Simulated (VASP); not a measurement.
# KScS2 (Pmmm) in VASP: single point with HSE06

Aim: the single point of KScS2 with HSE06.

Everything below comes from runs of VASP 6.6.1. Logs are shortened: lines on timing, memory, paths and dates and some standing lists are left out, and cuts for length are marked.

## 1. The cell of the first run

Symmetry: Pmmm, No. 47, orthorhombic system. Conventional cell: a = 3.927 Å, b = 4.035 Å, c = 5.465 Å, α = 90.00°, β = 90.00°, γ = 90.00°. Within 3.6 Å of K (site symmetry mmm) lie 6 S at 2.73 to 2.82 Å. S (site symmetry mmm) has 2 K at 2.73 Å and 4 Sc at 2.82 Å within 3.6 Å. Within 3.6 Å of S (site symmetry mmm) lie 2 Sc at 2.73 Å and 4 K at 2.82 Å. Within 3.6 Å of Sc (site symmetry mmm) lie 6 S at 2.73 to 2.82 Å.

## 2. Single point, HSE06 (uniaxial x strain -2.7%)

POSCAR reads:

```
KScS2
1.0
    3.9271146851      0.0000000000      0.0000000000
    0.0000000000      4.0352596435      0.0000000000
    0.0000000000      0.0000000000      5.4654928286
K S Sc
1 2 1
Direct
    0.0000000000      0.0000000000      0.0000000000
    0.0000000000      0.0000000000      0.5000000000
    0.5000000000      0.5000000000      0.0000000000
    0.5000000000      0.5000000000      0.5000000000
```

INCAR.step1 reads:

```
PREC = Accurate
ENCUT = 520
EDIFF = 1E-5
ISMEAR = -1
SIGMA = 0.02
LREAL = F
LASPH = T
NELM = 60
ALGO = Normal
ISIF = 2
LWAVE = T
LCHARG = F
NBANDS = 24
GGA = PE
KPAR = 2
```

INCAR.step2 reads:

```
PREC = Accurate
ENCUT = 520
EDIFF = 1E-6
ISMEAR = -1
SIGMA = 0.02
LREAL = F
LASPH = T
NELM = 60
ALGO = Normal
ISIF = 2
LWAVE = F
LCHARG = F
GGA = PE
LHFCALC = T
HFSCREEN = 0.2079
PRECFOCK = Normal
NBANDS = 24
ISTART = 1
KPAR = 2
```

KPOINTS reads:

```
Automatic mesh
0
Gamma
  4 4 4
```

Potentials or basis: VASP PAW PBE potentials, release 64 (K_sv, S, Sc_sv).

Launch:

```sh
$ cat potpaw_PBE.64/K_sv/POTCAR potpaw_PBE.64/S/POTCAR potpaw_PBE.64/Sc_sv/POTCAR > POTCAR
$ cp INCAR.step1 INCAR
$ mpirun -np 2 vasp_std > vasp.out
$ cp INCAR.step2 INCAR
$ mpirun -np 2 vasp_std > vasp.out
```

OUTCAR:

```text
PREC = Accurate
   ENCUT = 520
   EDIFF = 1E-6
   ISMEAR = -1
   LREAL = F
   LASPH = T
   NELM = 60
   ISIF = 2
   GGA = PE
   LHFCALC = T
   HFSCREEN = 0.2079
   PRECFOCK = Normal
   ISTART = 1

 ion  position               nearest neighbor table
   1  0.000  0.000  0.000-   2 2.73   2 2.73   3 2.82   3 2.82   3 2.82   3 2.82
   2  0.000  0.000  0.500-   1 2.73   1 2.73   4 2.82   4 2.82   4 2.82   4 2.82
   3  0.500  0.500  0.000-   4 2.73   4 2.73   1 2.82   1 2.82   1 2.82   1 2.82
   4  0.500  0.500  0.500-   3 2.73   3 2.73   2 2.82   2 2.82   2 2.82   2 2.82

  LATTYP: Found a simple orthorhombic cell.
 ALAT       =     3.9271146851
 B/A-ratio  =     1.0275380189
 C/A-ratio  =     1.3917324211

  Lattice vectors:

 A1 = (   3.9271146851,   0.0000000000,   0.0000000000)
 A2 = (   0.0000000000,   4.0352596435,   0.0000000000)
 A3 = (   0.0000000000,   0.0000000000,   5.4654928286)

Analysis of symmetry for initial positions (statically):
=====================================================================
 Subroutine PRICEL returns:
 Original cell was already a primitive cell.

 Routine SETGRP: Setting up the symmetry group for a
 simple orthorhombic supercell.

 Subroutine GETGRP returns: Found  8 space group operations
 (whereof  8 operations were pure point group operations)
 out of a pool of  8 trial point group operations.

The static configuration has the point symmetry D_2h.

Analysis of symmetry for dynamics (positions and initial velocities):
=====================================================================
 Subroutine PRICEL returns:
 Original cell was already a primitive cell.

 Routine SETGRP: Setting up the symmetry group for a
 simple orthorhombic supercell.

 Subroutine GETGRP returns: Found  8 space group operations
 (whereof  8 operations were pure point group operations)
 out of a pool of  8 trial point group operations.

The dynamic configuration has the point symmetry D_2h.

 Subroutine INISYM returns: Found  8 space group operations
 (whereof  8 operations are pure point group operations),
 and found     1 'primitive' translations

----------------------------------------------------------------------------------------

                                     Primitive cell

  volume of cell :      86.6113
[... 98 lines left out ...]
   NFREE  =      0    steps in history (QN), initial steepest desc. (CG)
   ISIF   =      2    stress and relaxation
   ISYM   =      3    0-nonsym 1-usesym 2-fastsym
   POTIM  = 0.5000    time-step for ionic-motion
   TEBEG  =    0.0;   TEEND  =   0.0 temperature during run
   PSTRESS=    0.0 pullay stress
   NELECT =      32.0000    total number of electrons
   NUPDOWN=      -1.0000    fix difference up-down
   EMIN   =  10.00;   EMAX   =-10.00  energy-range for DOS
   EFERMI =   0.00;   METHOD = LEGACY
   ISMEAR =    -1;   SIGMA  =   0.02  broadening in eV -4-tet -1-fermi 0-gaus
   EFERMI_NEDOS =   21; number of points for ismear=-14 and -15
   IALGO  =     38    algorithm
   IMIX   =      1    mixing-type and parameters
     AMIX     =   0.40;   BMIX     =  1.00
     AMIX_MAG =   1.60;   BMIX_MAG =  1.00
  volume/ion in A,a.u.               =      21.65       146.12
  Fermi-wavevector in a.u.,A,eV,Ry     =   1.174717  2.219894 18.775505  1.379961
  Thomas-Fermi vector in A             =   2.311110
   LORBIT       =      0    0 simple, 1 ext, 2 COOP (PROOUT), +10 PAW based schemes
   GGA     = PE    functional components
   LHFCALC =     T    Hartree Fock is set to
   PRECFOCK=normal    Normal, Fast or Accurate (Low or Medium for compatibility)
   ENCUT4O =  -1.0   cutoff for four orbital integrals eV
   NKREDX  =     1    reduce k-point grid by
   NKREDY  =     1    reduce k-point grid by
   NKREDZ  =     1    reduce k-point grid by
   AEXX    =    0.2500 exact exchange contribution
   HFSCREEN=    0.2079 screening length (either q_TF or 0.3 A-1)
   HFSCREENC=   0.2079 screening length for correlation (either q_TF or 0.3 A-1)
   ENCUTFOCK=  -1.0 apply spherical cutoff to Coloumb kernel
   IVDW    =     0    specifies the selected vdW correction
   LEPSILON=     F    determine dielectric tensor
   LRPA    =     F    only Hartree local field effects (RPA)
 non-spin polarized calculation
  energy-cutoff  :      520.00
  volume of cell :       86.61
 maximum number of plane-waves:      2373
 NGX is ok and might be reduce to    30

 number of electron      32.0000002 magnetization

 Free energy of the ion-electron system (eV)
  ---------------------------------------------------
  ext. energy  EPLUGINS =         0.00000000
  ---------------------------------------------------
  free energy    TOTEN  =       -24.39450060 eV

  energy without entropy =      -24.39450060  energy(sigma->0) =      -24.39450060

 E-fermi :   3.0713     XC(G=0):  -7.9731

 val. band max:        2.7529310519   @ k =   0.0000   0.0000   0.0000
 cond. band min:       3.3945486470   @ k =   0.0000   0.0000   0.0000
 fundamental gap:      0.6416175951
 Fermi energy:         3.0713306205

 k-point     1 :       0.0000    0.0000    0.0000
  band No.  band energies     occupation
      1     -52.3220      2.00000
      2     -29.3317      2.00000
      3     -29.3221      2.00000
      4     -29.1752      2.00000
      5     -27.5011      2.00000
      6     -11.1503      2.00000
[... 637 lines left out ...]
     23       9.9989      0.00000
     24      10.0618      0.00000

 [... further k-points ...]

------------------------ aborting loop because EDIFF is reached ----------------------------------------

  FORCE on cell =-STRESS in cart. coord.  units (eV):
  Direction    XX          YY          ZZ          XY          YZ          ZX
  --------------------------------------------------------------------------------------
  -------------------------------------------------------------------------------------
  Total        1.7191756      0.8607006     -0.1624765     -0.0000000      0.0000000      0.0000000
  in kB       31.8021451     15.9216585     -3.0055700     -0.0000000      0.0000000      0.0000000
  external PRESSURE =      14.9060779 kB  Pullay stress =       0.0000000 kB

 VOLUME and BASIS-vectors are now :
 -----------------------------------------------------------------------------
  energy-cutoff  :      520.00
  volume of cell :       86.61
      direct lattice vectors                 reciprocal lattice vectors
     3.927114685  0.000000000  0.000000000     0.254639877  0.000000000  0.000000000
     0.000000000  4.035259643  0.000000000     0.000000000  0.247815528  0.000000000
     0.000000000  0.000000000  5.465492829     0.000000000  0.000000000  0.182966117

 POSITION                                       TOTAL-FORCE (eV/Angst)
 -----------------------------------------------------------------------------------
      0.00000      0.00000      0.00000         0.000000      0.000000      0.000000
      0.00000      0.00000      2.73275         0.000000      0.000000      0.000000
      1.96356      2.01763      0.00000         0.000000      0.000000      0.000000
      1.96356      2.01763      2.73275         0.000000      0.000000      0.000000
 -----------------------------------------------------------------------------------
    total drift:                               -0.000002      0.000003      0.000001

  FREE ENERGIE OF THE ION-ELECTRON SYSTEM (eV)
  ---------------------------------------------------
  free  energy   TOTEN  =       -24.3945006034 eV

  energy  without entropy=      -24.3945006007  energy(sigma->0) =      -24.39450060
```

OUTCAR.step1:

```text
PREC = Accurate
   ENCUT = 520
   EDIFF = 1E-5
   ISMEAR = -1
   LREAL = F
   LASPH = T
[... 877 lines left out ...]
      0.00000      0.00000      0.00000         0.000000      0.000000      0.000000
      0.00000      0.00000      2.73275         0.000000      0.000000      0.000000
      1.96356      2.01763      0.00000         0.000000      0.000000      0.000000
      1.96356      2.01763      2.73275         0.000000      0.000000      0.000000
 -----------------------------------------------------------------------------------
    total drift:                                0.000000      0.000000      0.000000

  FREE ENERGIE OF THE ION-ELECTRON SYSTEM (eV)
  ---------------------------------------------------
  free  energy   TOTEN  =       -20.4268531094 eV

  energy  without entropy=      -20.4250989599  energy(sigma->0) =      -20.42597603
```

OSZICAR.step1:

```text
N       E                     dE             d eps       ncg     rms          rms(c)
DAV:   1     0.329065376415E+03    0.32907E+03   -0.14654E+04  1296   0.129E+03
DAV:   2     0.781669251470E+01   -0.32125E+03   -0.30557E+03  1320   0.386E+02
DAV:   3    -0.235953653073E+02   -0.31412E+02   -0.30070E+02  1952   0.112E+02
DAV:   4    -0.250091198300E+02   -0.14138E+01   -0.14112E+01  2152   0.231E+01
DAV:   5    -0.250601129014E+02   -0.50993E-01   -0.50977E-01  1840   0.362E+00    0.137E+01
DAV:   6    -0.205793337936E+02    0.44808E+01   -0.67978E+00  1816   0.217E+01    0.826E+00
DAV:   7    -0.205148759227E+02    0.64458E-01   -0.84062E-01  1856   0.804E+00    0.477E+00
DAV:   8    -0.207013176135E+02   -0.18644E+00   -0.12143E+00  1784   0.122E+01    0.359E+00
DAV:   9    -0.204359264306E+02    0.26539E+00   -0.35453E-01  1784   0.858E+00    0.121E+00
DAV:  10    -0.204295831414E+02    0.63433E-02   -0.62928E-02  1800   0.255E+00    0.458E-01
DAV:  11    -0.204274915942E+02    0.20915E-02   -0.24125E-03  2024   0.405E-01    0.320E-01
DAV:  12    -0.204267941136E+02    0.69748E-03   -0.14788E-03  1800   0.479E-01    0.176E-01
DAV:  13    -0.204271565898E+02   -0.36248E-03   -0.61829E-04  1824   0.315E-01    0.116E-01
DAV:  14    -0.204268489245E+02    0.30767E-03   -0.33728E-04  1952   0.204E-01    0.420E-02
DAV:  15    -0.204268629869E+02   -0.14062E-04   -0.70041E-05  1680   0.420E-02    0.338E-02
DAV:  16    -0.204268531094E+02    0.98775E-05   -0.45805E-06   944   0.212E-02
   1 F= -.20426853E+02 E0= -.20425976E+02  d E =-.175415E-02
```

Wall time 49 min (2 MPI ranks of Intel Xeon Platinum 8259CL at 2.50GHz (Skylake/Cascade Lake), shared host); peak memory 0.36 GiB.

Results:

```
Free energy            : -24.3945 eV
Pressure               : 1.5 GPa
Band gap on the k mesh : 0.64 eV
```

Levels at points of the mesh, in eV from the valence-band top:
```tsv
k point	band 14	band 15	band 16	band 17	band 18	band 19
(0.00, 0.00, 0.00)	-0.61	-0.10	0.00	0.64	1.77	2.14
(0.50, 0.00, 0.00)	-2.27	-1.91	-1.08	2.41	2.75	2.77
(0.00, 0.50, 0.00)	-2.18	-1.95	-0.89	2.44	2.66	2.85
(0.50, 0.50, 0.00)	-1.18	-0.74	-0.64	1.16	1.23	2.51
(0.00, 0.00, 0.50)	-2.21	-0.64	-0.53	0.72	1.79	2.76
(0.50, 0.00, 0.50)	-2.81	-1.45	-1.33	2.93	3.16	3.26
(0.00, 0.50, 0.50)	-2.82	-1.40	-1.16	2.72	3.19	3.32
(0.50, 0.50, 0.50)	-2.30	-1.56	-1.44	2.73	2.78	2.87
```

Caveat: the cell differs from its parent crystal (uniaxial x strain -2.7%); the PAW data sets were made with another functional, which shifts forces and pressure a little. A k mesh can miss the band edges.
